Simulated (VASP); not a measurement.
# Mg2C (Fm-3m) in VASP: notebook

Runs on Mg2C. Level: PBE. Tasks: single point, relaxation of cell and atoms.

All numbers are computed with VASP 6.6.1; they aren't measurements. Logs are shortened: lines on timing, memory, paths and dates and some standing lists are left out, and cuts for length are marked.

## 1. The cell of the first run

Symmetry: Fm-3m, No. 225, cubic system. Conventional cell: a = 5.461 Å, b = 5.461 Å, c = 5.461 Å, α = 90.00°, β = 90.00°, γ = 90.00°. Within 3.1 Å of Mg (site symmetry -43m) lie 4 C at 2.36 Å and 6 Mg at 2.73 Å. Within 3.1 Å of C (site symmetry m-3m) lie 8 Mg at 2.36 Å.

The cell was built from a structure type or drawn by symmetry, and may not be a known phase.

## 2. Single point, PBE

The input, INCAR:

```
PREC = Accurate
ENCUT = 600
EDIFF = 1E-6
ISMEAR = 0
SIGMA = 0.1
LREAL = F
LASPH = T
NELM = 120
ALGO = Normal
ISIF = 2
LWAVE = F
LCHARG = F
GGA = PE
NBANDS = 11
GGA_COMPAT = F
```

The input, KPOINTS:

```
Automatic mesh
0
Gamma
  6 6 6
```

The input, POSCAR:

```
Mg2C
1.0
    0.0000000000      2.7305525741      2.7305525741
    2.7305525741      0.0000000000      2.7305525741
    2.7305525741      2.7305525741      0.0000000000
Mg C
2 1
Direct
    0.2500000000      0.2500000000      0.2500000000
    0.7500000000      0.7500000000      0.7500000000
    0.0000000000      0.0000000000      0.0000000000
```

Potentials or basis: VASP PAW PBE potentials, release 64 (Mg, C).

Command:

```console
$ cat potpaw_PBE.64/Mg/POTCAR potpaw_PBE.64/C/POTCAR > POTCAR
$ mpirun -np 1 vasp_std > vasp.out
```

OUTCAR:

```text
PREC = Accurate
   ENCUT = 600
   EDIFF = 1E-6
   ISMEAR = 0
   LREAL = F
   LASPH = T
   NELM = 120
   ISIF = 2
   GGA = PE

 ion  position               nearest neighbor table
   1  0.250  0.250  0.250-   3 2.36   3 2.36   3 2.36   3 2.36   2 2.73   2 2.73   2 2.73   2 2.73
                             2 2.73   2 2.73
   2  0.750  0.750  0.750-   3 2.36   3 2.36   3 2.36   3 2.36   1 2.73   1 2.73   1 2.73   1 2.73
                             1 2.73   1 2.73
   3  0.000  0.000  0.000-   2 2.36   2 2.36   1 2.36   2 2.36   1 2.36   1 2.36   2 2.36   1 2.36

  LATTYP: Found a face centered cubic cell.
 ALAT       =     5.4611051482

  Lattice vectors:

 A1 = (   0.0000000000,   2.7305525741,   2.7305525741)
 A2 = (   2.7305525741,   0.0000000000,   2.7305525741)
 A3 = (   2.7305525741,   2.7305525741,   0.0000000000)

Analysis of symmetry for initial positions (statically):
=====================================================================
 Subroutine PRICEL returns:
 Original cell was already a primitive cell.

 Routine SETGRP: Setting up the symmetry group for a
 face centered cubic supercell.

 Subroutine GETGRP returns: Found 48 space group operations
 (whereof 48 operations were pure point group operations)
 out of a pool of 48 trial point group operations.

The static configuration has the point symmetry O_h .

Analysis of symmetry for dynamics (positions and initial velocities):
=====================================================================
 Subroutine PRICEL returns:
 Original cell was already a primitive cell.

 Routine SETGRP: Setting up the symmetry group for a
 face centered cubic supercell.

 Subroutine GETGRP returns: Found 48 space group operations
 (whereof 48 operations were pure point group operations)
 out of a pool of 48 trial point group operations.

The dynamic configuration has the point symmetry O_h .

 Subroutine INISYM returns: Found 48 space group operations
 (whereof 48 operations are pure point group operations),
 and found     1 'primitive' translations

----------------------------------------------------------------------------------------

                                     Primitive cell

  volume of cell :      40.7175

  direct lattice vectors                    reciprocal lattice vectors
     0.000000000  2.730552574  2.730552574    -0.183113120  0.183113120  0.183113120
     2.730552574  0.000000000  2.730552574     0.183113120 -0.183113120  0.183113120
     2.730552574  2.730552574  0.000000000     0.183113120  0.183113120 -0.183113120

  length of vectors
     3.861584483  3.861584483  3.861584483     0.317161227  0.317161227  0.317161227

  position of ions in fractional coordinates (direct lattice)
     0.250000000  0.250000000  0.250000000
     0.750000000  0.750000000  0.750000000
     0.000000000  0.000000000  0.000000000

  ion indices of the primitive-cell ions
   primitive index   ion index
                 1           1
                 2           2
                 3           3

----------------------------------------------------------------------------------------

 KPOINTS: Automatic mesh

Automatic generation of k-mesh.
 Grid dimensions read from file:
 generate k-points for:    6    6    6

 Generating k-lattice:

  Cartesian coordinates                     Fractional coordinates (reciprocal lattice)
    -0.030518853  0.030518853  0.030518853     0.166666667  0.000000000  0.000000000
     0.030518853 -0.030518853  0.030518853     0.000000000  0.166666667  0.000000000
     0.030518853  0.030518853 -0.030518853     0.000000000  0.000000000  0.166666667

  Length of vectors
     0.052860204  0.052860204  0.052860204

  Shift w.r.t. Gamma in fractional coordinates (k-lattice)
     0.000000000  0.000000000  0.000000000

 Subroutine IBZKPT returns following result:
 ===========================================

 Found     16 irreducible k-points:

 Following reciprocal coordinates:
            Coordinates               Weight
  0.000000  0.000000  0.000000      1.000000
  0.166667  0.000000  0.000000      8.000000
  0.333333  0.000000  0.000000      8.000000
  0.500000  0.000000  0.000000      4.000000
  0.166667  0.166667  0.000000      6.000000
  0.333333  0.166667  0.000000     24.000000
[... 8 lines left out ...]
 -0.333333  0.333333  0.166667     24.000000
 -0.333333  0.500000  0.166667     12.000000
   k-points           NKPTS =     16   k-points in BZ     NKDIM =     16   number of bands    NBANDS=     11
   number of dos      NEDOS =    301   number of ions     NIONS =      3
   total plane-waves  NPLWV =  32768
   dimension x,y,z NGX =    32 NGY =   32 NGZ =   32
   dimension x,y,z NGXF=    64 NGYF=   64 NGZF=   64
   ions per type =               2   1
   NGX,Y,Z   is equivalent  to a cutoff of  13.78, 13.78, 13.78 a.u.
   NGXF,Y,Z  is equivalent  to a cutoff of  27.55, 27.55, 27.55 a.u.
 SYSTEM =  unknown system
   PREC   = accura    normal or accurate (medium, high low for compatibility)
   ISTART =      0    job   : 0-new  1-cont  2-samecut
   ICHARG =      2    charge: 1-file 2-atom 10-const
   ISPIN  =      1    spin polarized calculation?
   LNONCOLLINEAR =      F non collinear calculations
   LSORBIT =      F    spin-orbit coupling
   LASPH  =      T    aspherical Exc in radial PAW
   ENCUT  =  600.0 eV  44.10 Ry    6.64 a.u.   7.71  7.71  7.71*2*pi/ulx,y,z
   NELM   =    120;   NELMIN=  2; NELMDL= -5     # of ELM steps
   EDIFF  = 0.1E-05   stopping-criterion for ELM
   LREAL  =      F    real-space projection
   EDIFFG = 0.1E-04   stopping-criterion for IOM
   NSW    =      0    number of steps for IOM
   IBRION =     -1    ionic relax: 0-MD 1-quasi-New 2-CG
   NFREE  =      0    steps in history (QN), initial steepest desc. (CG)
   ISIF   =      2    stress and relaxation
   ISYM   =      2    0-nonsym 1-usesym 2-fastsym
   POTIM  = 0.5000    time-step for ionic-motion
   TEBEG  =    0.0;   TEEND  =   0.0 temperature during run
   PSTRESS=    0.0 pullay stress
   NELECT =       8.0000    total number of electrons
   NUPDOWN=      -1.0000    fix difference up-down
   EMIN   =  10.00;   EMAX   =-10.00  energy-range for DOS
   EFERMI =   0.00;   METHOD = LEGACY
   ISMEAR =     0;   SIGMA  =   0.10  broadening in eV -4-tet -1-fermi 0-gaus
   EFERMI_NEDOS =   21; number of points for ismear=-14 and -15
   IALGO  =     38    algorithm
   IMIX   =      4    mixing-type and parameters
     AMIX     =   0.40;   BMIX     =  1.00
     AMIX_MAG =   1.60;   BMIX_MAG =  1.00
  volume/ion in A,a.u.               =      13.57        91.59
  Fermi-wavevector in a.u.,A,eV,Ry     =   0.951724  1.798497 12.323862  0.905778
  Thomas-Fermi vector in A             =   2.080220
   LORBIT       =      0    0 simple, 1 ext, 2 COOP (PROOUT), +10 PAW based schemes
   GGA     = PE    functional components
   LHFCALC =     F    Hartree Fock is set to
   AEXX    =    0.0000 exact exchange contribution
   IVDW    =     0    specifies the selected vdW correction
   LEPSILON=     F    determine dielectric tensor
   LRPA    =     F    only Hartree local field effects (RPA)
 non-spin polarized calculation
 Gauss-broadening in eV      SIGMA  =   0.10
  energy-cutoff  :      600.00
  volume of cell :       40.72
 maximum number of plane-waves:      1380
   NGX = 15   NGY = 15   NGZ = 15

 number of electron       8.0000000 magnetization

 Free energy of the ion-electron system (eV)
  ---------------------------------------------------
  ext. energy  EPLUGINS =         0.00000000
  ---------------------------------------------------
  free energy    TOTEN  =       -11.48003092 eV

  energy without entropy =      -11.48003091  energy(sigma->0) =      -11.48003092

 E-fermi :   4.0053     XC(G=0):  -9.8586

 val. band max:        3.6406003202   @ k =   0.0000   0.0000   0.0000
 cond. band min:       4.3699385375   @ k =   0.5000   0.5000   0.0000
 fundamental gap:      0.7293382174
 Fermi energy:         4.0052821410

 k-point     1 :       0.0000    0.0000    0.0000
  band No.  band energies     occupation
      1      -6.9758      2.00000
      2       3.6406      2.00000
      3       3.6406      2.00000
      4       3.6406      2.00000
      5       4.9967      0.00000
      6      10.1174      0.00000
      7      10.1174      0.00000
      8      10.1174      0.00000
      9      13.2165      0.00000
     10      13.2165      0.00000
     11      14.1524      0.00000

 k-point     2 :       0.1667    0.0000    0.0000
  band No.  band energies     occupation
      1      -6.6938      2.00000
      2       1.9342      2.00000
      3       3.5181      2.00000
      4       3.5181      2.00000
      5       6.2420      0.00000
      6       9.9011      0.00000
      7      10.3027      0.00000
      8      10.3027      0.00000
      9      12.0012      0.00000
     10      12.0012      0.00000
     11      13.6361      0.00000

 k-point     3 :       0.3333    0.0000    0.0000
  band No.  band energies     occupation
      1      -5.9813      2.00000
      2      -0.0889      2.00000
      3       3.3084      2.00000
      4       3.3084      2.00000
      5       6.8789      0.00000
      6       9.5793      0.00000
      7       9.5793      0.00000
      8       9.6474      0.00000
      9      13.2230      0.00000
     10      13.2230      0.00000
     11      13.8415      0.00000

 k-point     4 :       0.5000    0.0000    0.0000
  band No.  band energies     occupation
      1      -5.4825      2.00000
      2      -1.0565      2.00000
      3       3.2173      2.00000
      4       3.2173      2.00000
      5       6.9337      0.00000
      6       9.1769      0.00000
      7       9.1769      0.00000
      8       9.4545      0.00000
      9      14.6795      0.00000
     10      14.9539      0.00000
     11      14.9539      0.00000

 k-point     5 :       0.1667    0.1667    0.0000
  band No.  band energies     occupation
      1      -6.6005      2.00000
      2       2.0203      2.00000
      3       3.1609      2.00000
      4       3.1609      2.00000
      5       6.5922      0.00000
      6       9.3068      0.00000
      7      10.1150      0.00000
      8      10.8444      0.00000
      9      10.8444      0.00000
     10      13.7447      0.00000
     11      15.1913      0.00000
[... 99 lines left out ...]
 k-point    13 :       0.5000    0.5000    0.0000
  band No.  band energies     occupation
      1      -5.0102      2.00000
      2      -0.3696      2.00000
      3       2.1202      2.00000
      4       2.1202      2.00000
      5       4.3699      0.00000
      6       7.6430      0.00000
      7      12.4328      0.00000
      8      12.8321      0.00000
      9      12.8321      0.00000
     10      16.8437      0.00000
     11      17.1068      0.00000

 k-point    14 :       0.5000    0.3333    0.1667
  band No.  band energies     occupation
      1      -5.4653      2.00000
      2       0.0806      2.00000
      3       1.6134      2.00000
      4       2.5082      2.00000
      5       6.8050      0.00000
      6       9.1932      0.00000
      7       9.4644      0.00000
      8      11.3711      0.00000
      9      12.4078      0.00000
     10      14.7783      0.00000
     11      17.3268      0.00000

 k-point    15 :      -0.3333    0.3333    0.1667
  band No.  band energies     occupation
      1      -5.1141      2.00000
      2      -0.1657      2.00000
      3       1.1137      2.00000
      4       2.1285      2.00000
      5       6.9637      0.00000
      6       8.8494      0.00000
      7      10.6661      0.00000
      8      11.0808      0.00000
      9      12.8905      0.00000
     10      13.8601      0.00000
     11      18.0928      0.00000

 k-point    16 :      -0.3333    0.5000    0.1667
  band No.  band energies     occupation
      1      -4.9784      2.00000
      2       0.0786      2.00000
      3       1.2445      2.00000
      4       1.3957      2.00000
      5       6.0673      0.00000
      6       9.1507      0.00000
      7      10.6058      0.00000
      8      11.5646      0.00000
      9      13.2355      0.00000
     10      14.7254      0.00000
     11      18.2171      0.00000

------------------------ aborting loop because EDIFF is reached ----------------------------------------

  FORCE on cell =-STRESS in cart. coord.  units (eV):
  Direction    XX          YY          ZZ          XY          YZ          ZX
  --------------------------------------------------------------------------------------
  -------------------------------------------------------------------------------------
  Total       -0.0827153     -0.0827153     -0.0827153     -0.0000000      0.0000000     -0.0000000
  in kB       -3.2547294     -3.2547294     -3.2547294     -0.0000000      0.0000000     -0.0000000
  external PRESSURE =      -3.2547294 kB  Pullay stress =       0.0000000 kB

 VOLUME and BASIS-vectors are now :
 -----------------------------------------------------------------------------
  energy-cutoff  :      600.00
  volume of cell :       40.72
      direct lattice vectors                 reciprocal lattice vectors
     0.000000000  2.730552574  2.730552574    -0.183113120  0.183113120  0.183113120
     2.730552574  0.000000000  2.730552574     0.183113120 -0.183113120  0.183113120
     2.730552574  2.730552574  0.000000000     0.183113120  0.183113120 -0.183113120

 POSITION                                       TOTAL-FORCE (eV/Angst)
 -----------------------------------------------------------------------------------
      1.36528      1.36528      1.36528        -0.000000     -0.000000     -0.000000
      4.09583      4.09583      4.09583         0.000000      0.000000      0.000000
      0.00000      0.00000      0.00000        -0.000000      0.000000     -0.000000
 -----------------------------------------------------------------------------------
    total drift:                                0.000000     -0.000000      0.000000

  FREE ENERGIE OF THE ION-ELECTRON SYSTEM (eV)
  ---------------------------------------------------
  free  energy   TOTEN  =       -11.4800309174 eV

  energy  without entropy=      -11.4800309148  energy(sigma->0) =      -11.48003092
```

Wall time 14 s (1 thread of Intel Xeon 8259CL, shared host); peak memory 0.17 GiB.

Results:

```
Free energy            : -11.4800 eV
Pressure               : -0.3 GPa
Band gap on the k mesh : 0.73 eV (least direct gap 1.36 eV)
```

## 3. Single point, PBE

This run uses another cell than the first one, of 16.06 Å³/atom.

The input, INCAR:

```
  ALGO = Normal
  EDIFF = 1E-6
  ENCUT = 600
  GGA = PE
  GGA_COMPAT = F
  ISIF = 2
  ISMEAR = 0
  LASPH = T
  LCHARG = F
  LREAL = F
  LWAVE = F
  NBANDS = 11
  NELM = 120
  PREC = Accurate
  SIGMA = 0.1
```

The input, KPOINTS:

```
k-points
0
Gamma
  6 6 6
```

The input, POSCAR:

```
Mg2C
1.0
    0.0000000000      2.8879433700      2.8879433700
    2.8879433700      0.0000000000      2.8879433700
    2.8879433700      2.8879433700      0.0000000000
Mg C
2 1
Direct
    0.2500000000      0.2500000000      0.2500000000
    0.7500000000      0.7500000000      0.7500000000
    0.0000000000      0.0000000000      0.0000000000
```

Potentials or basis: VASP PAW PBE potentials, release 64 (Mg, C).

Command:

```console
$ cat potpaw_PBE.64/Mg/POTCAR potpaw_PBE.64/C/POTCAR > POTCAR
$ mpirun -np 1 vasp_std > vasp.out
```

It took 27 s on 1 thread of Intel Xeon 8259CL, shared host; peak memory 0.2 GiB.

The run converged. Its results:

- Free energy: -11.1765 eV
- Pressure: -11.2 GPa
- Band gap on the k mesh: 0.37 eV

Levels at points of the mesh, in eV from the valence-band top:
| k point | band 1 | band 2 | band 3 | band 4 | band 5 | band 6 | band 7 | band 8 |
| --- | --- | --- | --- | --- | --- | --- | --- | --- |
| (0.00, 0.00, 0.00) | -10.00 | 0.00 | 0.00 | 0.00 | 0.37 | 5.54 | 5.54 | 5.54 |
| (0.50, 0.00, 0.00) | -8.82 | -4.30 | -0.42 | -0.42 | 2.17 | 4.95 | 4.95 | 5.18 |
| (0.50, 0.50, 0.00) | -8.45 | -3.75 | -1.43 | -1.43 | 0.70 | 3.12 | 7.27 | 7.95 |

Caveat: the cell stands under tension.

(Part 1 of 3 ends here.)
